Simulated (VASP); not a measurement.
# MoN2 (CdI2 type) (P-3m1) in VASP: a series of runs

Runs on MoN2 (CdI2 type). Level: PBE. Tasks: single point, relaxation of cell and atoms.

Program: VASP 6.6.1. These are calculated values, not measurements. Logs are shortened: lines on timing, memory, paths and dates and some standing lists are left out, and cuts for length are marked.

### 1 The cell of the first run

Symmetry: P-3m1, No. 164, trigonal system. Conventional cell: a = 2.991 Å, b = 2.991 Å, c = 5.529 Å, α = 90.00°, β = 90.00°, γ = 120.00°. Within 2.7 Å of Mo (site symmetry -3m) lie 6 N at 2.02 Å. Within 2.8 Å of N (site symmetry 3m) lie 3 Mo at 2.02 Å and 3 N at 2.72 Å.

### 2 Single point, PBE

File INCAR:

```
SYSTEM = MoN2
  PREC = Accurate
  ENCUT = 520
  EDIFF = 1E-7
  ISMEAR = -1
  SIGMA = 0.03
  LREAL = .FALSE.
  LASPH = .TRUE.
  NELM = 80
  ALGO = Normal
  ISIF = 2
  LWAVE = .FALSE.
  LCHARG = .TRUE.
  GGA = PE
  LELF = .TRUE.
  LVHAR = .TRUE.
  NBANDS = 19
```

File KPOINTS:

```
Automatic mesh
0
G
  14 14 8
  0 0 0
```

File POSCAR:

```
MoN2
1.0
    2.9913913412      0.0000000000      0.0000000000
   -1.4956956706      2.5906208941      0.0000000000
    0.0000000000      0.0000000000      5.5285099942
Mo N
1 2
Direct
    0.0000000000      0.0000000000      0.0000000000
    0.3333333333      0.6666666667      0.1906065660
    0.6666666667      0.3333333333      0.8093934340
```

Potentials or basis: VASP PAW PBE potentials, release 64 (Mo_sv, N).

Launch:

```console
cat potpaw_PBE.64/Mo_sv/POTCAR potpaw_PBE.64/N/POTCAR > POTCAR
mpirun -np 1 vasp_std > vasp.out
```

OUTCAR:

```text
SYSTEM = MoN2
   PREC = Accurate
   ENCUT = 520
   EDIFF = 1E-7
   ISMEAR = -1
   LREAL = .FALSE.
   LASPH = .TRUE.
   NELM = 80
   ISIF = 2
   GGA = PE

 ion  position               nearest neighbor table
   1  0.000  0.000  0.000-   2 2.02   3 2.02   2 2.02   3 2.02   3 2.02   2 2.02
   2  0.333  0.667  0.191-   1 2.02   1 2.02   1 2.02
   3  0.667  0.333  0.809-   1 2.02   1 2.02   1 2.02

  LATTYP: Found a hexagonal cell.
 ALAT       =     2.9913913412
 C/A-ratio  =     1.8481400003

  Lattice vectors:

 A1 = (   2.9913913412,   0.0000000000,   0.0000000000)
 A2 = (  -1.4956956706,   2.5906208941,   0.0000000000)
 A3 = (   0.0000000000,   0.0000000000,   5.5285099942)

Analysis of symmetry for initial positions (statically):
=====================================================================
 Subroutine PRICEL returns:
 Original cell was already a primitive cell.

 Routine SETGRP: Setting up the symmetry group for a
 hexagonal supercell.

 Subroutine GETGRP returns: Found 12 space group operations
 (whereof 12 operations were pure point group operations)
 out of a pool of 24 trial point group operations.

The static configuration has the point symmetry D_3d.

Analysis of symmetry for dynamics (positions and initial velocities):
=====================================================================
 Subroutine PRICEL returns:
 Original cell was already a primitive cell.

 Routine SETGRP: Setting up the symmetry group for a
 hexagonal supercell.

 Subroutine GETGRP returns: Found 12 space group operations
 (whereof 12 operations were pure point group operations)
 out of a pool of 24 trial point group operations.

The dynamic configuration has the point symmetry D_3d.

 Subroutine INISYM returns: Found 12 space group operations
 (whereof 12 operations are pure point group operations),
 and found     1 'primitive' translations

----------------------------------------------------------------------------------------

                                     Primitive cell

  volume of cell :      42.8435

  direct lattice vectors                    reciprocal lattice vectors
     2.991391341  0.000000000  0.000000000     0.334292604  0.193003925  0.000000000
    -1.495695671  2.590620894  0.000000000     0.000000000  0.386007849  0.000000000
     0.000000000  0.000000000  5.528509994     0.000000000  0.000000000  0.180880563

  length of vectors
     2.991391341  2.991391341  5.528509994     0.386007849  0.386007849  0.180880563

  position of ions in fractional coordinates (direct lattice)
     0.000000000  0.000000000  0.000000000
     0.333333333  0.666666667  0.190606566
     0.666666667  0.333333333  0.809393434
[... 75 lines left out ...]
   LASPH  =      T    aspherical Exc in radial PAW
   ENCUT  =  520.0 eV  38.22 Ry    6.18 a.u.   5.56  5.56 10.28*2*pi/ulx,y,z
   NELM   =     80;   NELMIN=  2; NELMDL= -5     # of ELM steps
   EDIFF  = 0.1E-06   stopping-criterion for ELM
   LREAL  =      F    real-space projection
   EDIFFG = 0.1E-05   stopping-criterion for IOM
   NSW    =      0    number of steps for IOM
   IBRION =     -1    ionic relax: 0-MD 1-quasi-New 2-CG
   NFREE  =      0    steps in history (QN), initial steepest desc. (CG)
   ISIF   =      2    stress and relaxation
   ISYM   =      2    0-nonsym 1-usesym 2-fastsym
   POTIM  = 0.5000    time-step for ionic-motion
   TEBEG  =    0.0;   TEEND  =   0.0 temperature during run
   PSTRESS=    0.0 pullay stress
   NELECT =      24.0000    total number of electrons
   NUPDOWN=      -1.0000    fix difference up-down
   EMIN   =  10.00;   EMAX   =-10.00  energy-range for DOS
   EFERMI =   0.00;   METHOD = LEGACY
   ISMEAR =    -1;   SIGMA  =   0.03  broadening in eV -4-tet -1-fermi 0-gaus
   EFERMI_NEDOS =   21; number of points for ismear=-14 and -15
   IALGO  =     38    algorithm
   IMIX   =      4    mixing-type and parameters
     AMIX     =   0.40;   BMIX     =  1.00
     AMIX_MAG =   1.60;   BMIX_MAG =  1.00
  volume/ion in A,a.u.               =      14.28        96.37
  Fermi-wavevector in a.u.,A,eV,Ry     =   1.349533  2.550248 24.779466  1.821239
  Thomas-Fermi vector in A             =   2.477112
   LORBIT       =      0    0 simple, 1 ext, 2 COOP (PROOUT), +10 PAW based schemes
   GGA     = PE    functional components
[... 5 lines left out ...]
 non-spin polarized calculation
  energy-cutoff  :      520.00
  volume of cell :       42.84
 maximum number of plane-waves:      1185
 NGX is ok and might be reduce to    24

 number of electron      24.0000001 magnetization

 Free energy of the ion-electron system (eV)
  ---------------------------------------------------
  ext. energy  EPLUGINS =         0.00000000
  ---------------------------------------------------
  free energy    TOTEN  =       -26.76491201 eV

  energy without entropy =      -26.76342292  energy(sigma->0) =      -26.76416746

 E-fermi :   3.9683     XC(G=0): -10.0150

 val. band max:        3.9569972523   @ k =   0.1429   0.1429   0.1250
 cond. band min:       3.9893387084   @ k =   0.1429   0.1429   0.0000
 fundamental gap:      0.0323414561
 Fermi energy:         3.9682851931

 k-point     1 :       0.0000    0.0000    0.0000
  band No.  band energies     occupation
      1     -58.2255      2.00000
      2     -32.2602      2.00000
      3     -32.0128      2.00000
      4     -32.0128      2.00000
      5     -11.4368      2.00000
      6      -8.6464      2.00000
[... 505 lines left out ...]
      6      -9.3854      2.00000
[... 11 lines left out ...]
     18      16.5521      0.00000
     19      17.1164      0.00000

 [... further k-points ...]

------------------------ aborting loop because EDIFF is reached ----------------------------------------

  FORCE on cell =-STRESS in cart. coord.  units (eV):
  Direction    XX          YY          ZZ          XY          YZ          ZX
  --------------------------------------------------------------------------------------
  -------------------------------------------------------------------------------------
  Total        0.1146930      0.1146930      0.0380012      0.0000000     -0.0000000      0.0000000
  in kB        4.2890608      4.2890608      1.4210929      0.0000000     -0.0000000      0.0000000
  external PRESSURE =       3.3330715 kB  Pullay stress =       0.0000000 kB

 VOLUME and BASIS-vectors are now :
 -----------------------------------------------------------------------------
  energy-cutoff  :      520.00
  volume of cell :       42.84
      direct lattice vectors                 reciprocal lattice vectors
     2.991391341  0.000000000  0.000000000     0.334292604  0.193003925  0.000000000
    -1.495695671  2.590620894  0.000000000     0.000000000  0.386007849  0.000000000
     0.000000000  0.000000000  5.528509994     0.000000000  0.000000000  0.180880563

 POSITION                                       TOTAL-FORCE (eV/Angst)
 -----------------------------------------------------------------------------------
      0.00000      0.00000      0.00000        -0.000000      0.000000      0.000000
     -0.00000      1.72708      1.05377         0.000000      0.000000      0.028331
      1.49570      0.86354      4.47474        -0.000000      0.000000     -0.028331
 -----------------------------------------------------------------------------------
    total drift:                                0.000000      0.000000     -0.000000

  FREE ENERGIE OF THE ION-ELECTRON SYSTEM (eV)
  ---------------------------------------------------
  free  energy   TOTEN  =       -26.7649120130 eV

  energy  without entropy=      -26.7634229163  energy(sigma->0) =      -26.76416746
```

OSZICAR:

```text
N       E                     dE             d eps       ncg     rms          rms(c)
DAV:   1     0.182037752304E+03    0.18204E+03   -0.13318E+04  6384   0.123E+03
DAV:   2    -0.268870612005E+02   -0.20892E+03   -0.20352E+03  7834   0.349E+02
DAV:   3    -0.344084140190E+02   -0.75214E+01   -0.74746E+01  7314   0.666E+01
DAV:   4    -0.344738212795E+02   -0.65407E-01   -0.65375E-01  7719   0.683E+00
DAV:   5    -0.344742924676E+02   -0.47119E-03   -0.47117E-03  7517   0.553E-01    0.424E+01
DAV:   6    -0.301031292316E+02    0.43712E+01   -0.83559E+01  6636   0.505E+01    0.165E+01
DAV:   7    -0.279130851629E+02    0.21900E+01   -0.49546E+01  6663   0.359E+01    0.121E+01
DAV:   8    -0.267942526599E+02    0.11188E+01   -0.41082E+00  6675   0.124E+01    0.212E+00
DAV:   9    -0.267671402944E+02    0.27112E-01   -0.17482E-01  7421   0.257E+00    0.115E+00
DAV:  10    -0.267652071829E+02    0.19331E-02   -0.13653E-02  7460   0.812E-01    0.164E-01
DAV:  11    -0.267649337408E+02    0.27344E-03   -0.35177E-03  7192   0.291E-01    0.685E-02
DAV:  12    -0.267649090757E+02    0.24665E-04   -0.27410E-04  6867   0.116E-01    0.283E-02
DAV:  13    -0.267649116062E+02   -0.25304E-05   -0.28054E-05  6848   0.310E-02    0.133E-02
DAV:  14    -0.267649123283E+02   -0.72213E-06   -0.76037E-06  7017   0.156E-02    0.784E-03
DAV:  15    -0.267649119931E+02    0.33521E-06   -0.52853E-06  7020   0.134E-02    0.161E-03
DAV:  16    -0.267649120130E+02   -0.19902E-07   -0.14340E-07  5121   0.283E-03
   1 F= -.26764912E+02 E0= -.26764167E+02  d E =-.148910E-02
```

stdout:

```text
POSCAR found type information on POSCAR MoN
 POSCAR found :  2 types and       3 ions
 scaLAPACK will be used
 LDA part: xc-table for (Slater+PW92), standard interpolation
 POSCAR, INCAR and KPOINTS ok, starting setup
 FFT: planning ... GRIDC
 FFT: planning ... GRID_SOFT
 FFT: planning ... GRID
 WAVECAR not read
 entering main loop
```

Wall time 49 s (1 thread of Intel Xeon 6975P-C (Granite Rapids), shared host); peak memory 0.25 GiB.

Results:

- Free energy: -26.7649 eV
- Pressure: 0.3 GPa
- Largest force: 0.028 eV/Å
- Band gap on the k mesh: zero (bands 12 and 13 overlap by 0.13 eV)

Forces in eV/Å, atoms in the order of the input:
```
Mo   0.000  0.000  0.000
N    0.000  0.000  0.028
N    0.000  0.000 -0.028
```

Caveat: this functional lacks dispersion, which binds layers or chains, so the pressure and a relaxed spacing across them are unreliable.

### 3 Relaxation of cell and atoms, PBE

This run uses another cell than the first one, of 11.12 Å³/atom.

File INCAR:

```
ALGO     = Normal         # electronic algorithm
EDIFF    = 1E-6           # SCF threshold, eV
EDIFFG   = -0.005         # ionic threshold
ENCUT    = 600            # plane-wave cutoff, eV
GGA      = PE             # functional
IBRION   = 2              # ionic algorithm
ISIF     = 3              # what is computed and relaxed
ISMEAR   = -1             # smearing method
LASPH    = T              # aspherical terms in the spheres
LCHARG   = F              # write CHGCAR
LREAL    = F              # projectors in reciprocal space
LWAVE    = F              # write WAVECAR
NELM     = 60             # most SCF steps
NSW      = 100            # ionic steps
PREC     = Accurate       # precision mode
SIGMA    = 0.03           # smearing width, eV
```

File KPOINTS:

```
k-points
0
Gamma
  14 14 8
```

File POSCAR:

```
MoN2
1.0
    2.8878374627      0.0000000000      0.0000000000
   -1.4439187314      2.5009406047      0.0000000000
    0.0000000000      0.0000000000      4.6205399404
Mo N
1 2
Direct
    0.0000000000      0.0000000000      0.0000000000
    0.3333333333      0.6666666667      0.2500000000
    0.6666666667      0.3333333333      0.7500000000
```

Potentials or basis: VASP PAW PBE potentials, release 64 (Mo_sv, N).

Launch:

```console
cat potpaw_PBE.64/Mo_sv/POTCAR potpaw_PBE.64/N/POTCAR > POTCAR
mpirun -np 1 vasp_std > vasp.out
```

Wall time 11 min (1 thread of Intel Xeon 6975P-C (Granite Rapids), shared host); peak memory 0.26 GiB.

The run converged. Its results:

```yaml
Free_energy: -26.7554 eV
Relaxed_volume: 13.60 Å³/atom
Relaxed_cell: a = 2.993 Å, b = 2.993 Å, c = 5.256 Å, α = 90.00°, β = 90.00°, γ = 120.00°
Space_group_after_relaxing_to_0.1_Å: P-3m1 (No. 164)
Energy_gained_by_relaxing: 85.9 meV/atom
Ionic_steps: 37
Pressure_after_relaxing: 0.0 GPa
Largest_force_after_relaxing: 0.005 eV/Å
Band_gap_on_the_k_mesh: zero (bands 12 and 13 overlap by 0.17 eV)
```

Forces in eV/Å, atoms in the order of the input:
```
Mo   0.000  0.000  0.000
N    0.000  0.000  0.005
N    0.000  0.000 -0.005
```

The path:
| step | energy change (eV) | largest force (eV/Å) | pressure (GPa) | volume (Å³) |
| --- | --- | --- | --- | --- |
| 1 | 0.0000 | 0.9885 | 7.82 | 33.37 |
| 2 | -0.1293 | 0.9905 | -9.41 | 36.00 |
| 3 | -0.1496 | 1.0147 | -5.26 | 35.25 |
| 4 | -0.1477 | 0.7439 | 8.92 | 34.40 |
| 5 | -0.1880 | 0.1891 | 1.35 | 34.83 |
| 6 | -0.1881 | 0.1711 | 1.49 | 34.82 |
| 7 | -0.2010 | 0.1273 | 1.28 | 35.21 |
| 8 | -0.2279 | 0.0100 | 1.11 | 36.37 |
| 9 | -0.2456 | 0.3422 | 1.99 | 38.71 |
| 10 | -0.2482 | 0.2599 | -3.41 | 39.93 |
| 11 | -0.2521 | 0.0010 | -1.12 | 39.39 |
| 12 | -0.2553 | 0.0716 | -0.15 | 39.42 |
| 13 | -0.2554 | 0.0754 | -0.12 | 39.42 |
| 14 | -0.2555 | 0.0012 | 0.53 | 39.37 |
| 15 | -0.2555 | 0.0188 | 0.37 | 39.38 |
| 16 | -0.2557 | 0.0106 | 0.32 | 39.46 |
| 17 | -0.2557 | 0.0194 | -0.17 | 39.68 |
| 18 | -0.2558 | 0.0070 | -0.01 | 39.58 |
| 19 | -0.2560 | 0.0054 | -0.02 | 39.65 |
| 20 | -0.2565 | 0.0017 | -0.11 | 39.87 |
| 21 | -0.2572 | 0.0039 | -0.25 | 40.29 |
| 22 | -0.2574 | 0.0067 | -0.47 | 41.15 |
| 23 | -0.2571 | 0.0780 | 0.78 | 41.13 |
| 24 | -0.2575 | 0.0221 | -0.09 | 41.14 |
| 25 | -0.2575 | 0.0203 | -0.11 | 41.14 |
| 26 | -0.2575 | 0.0069 | -0.28 | 41.15 |
| 27 | -0.2575 | 0.0179 | -0.11 | 41.14 |
| 28 | -0.2575 | 0.0183 | -0.11 | 41.14 |
| 29 | -0.2576 | 0.0093 | -0.06 | 41.10 |
| 30 | -0.2576 | 0.0010 | -0.01 | 41.06 |
| 31 | -0.2576 | 0.0009 | -0.01 | 41.03 |
| 32 | -0.2576 | 0.0054 | 0.04 | 40.96 |
| 33 | -0.2577 | 0.0151 | 0.12 | 40.80 |
| 34 | -0.2577 | 0.0097 | 0.05 | 40.80 |
| 35 | -0.2577 | 0.0002 | -0.07 | 40.78 |
| 36 | -0.2577 | 0.0004 | -0.06 | 40.78 |
| 37 | -0.2577 | 0.0046 | 0.01 | 40.79 |

Final structure:
```
CELL_PARAMETERS angstrom
2.99342 0.00000 0.00000
-1.49671 2.59238 0.00000
0.00000 0.00000 5.25640
ATOMIC_POSITIONS crystal
Mo 0.00000 0.00000 0.00000
N 0.33333 0.66667 0.20051
N 0.66667 0.33333 0.79949
```

Levels at points of the mesh, in eV from the Fermi level:
| k point | band 10 | band 11 | band 12 | band 13 | band 14 | band 15 |
| --- | --- | --- | --- | --- | --- | --- |
| (0.00, 0.00, 0.00) | -0.62 | -0.24 | -0.24 | -0.12 | -0.12 | 2.79 |
| (0.50, 0.00, 0.00) | -2.79 | -1.21 | -1.14 | 0.78 | 1.52 | 2.41 |
| (0.00, 0.00, 0.50) | -1.66 | -0.25 | -0.25 | -0.15 | -0.15 | 3.26 |
| (0.50, 0.00, 0.50) | -3.06 | -1.08 | -0.72 | 0.59 | 1.52 | 2.34 |

Caveat: the volume moved by over 15 % at a fixed basis, so the end points are rough; this functional lacks dispersion, which binds layers or chains, so the pressure and a relaxed spacing across them are unreliable.

The gap in the log of VASP goes by the Fermi energy; the results here count the filled bands.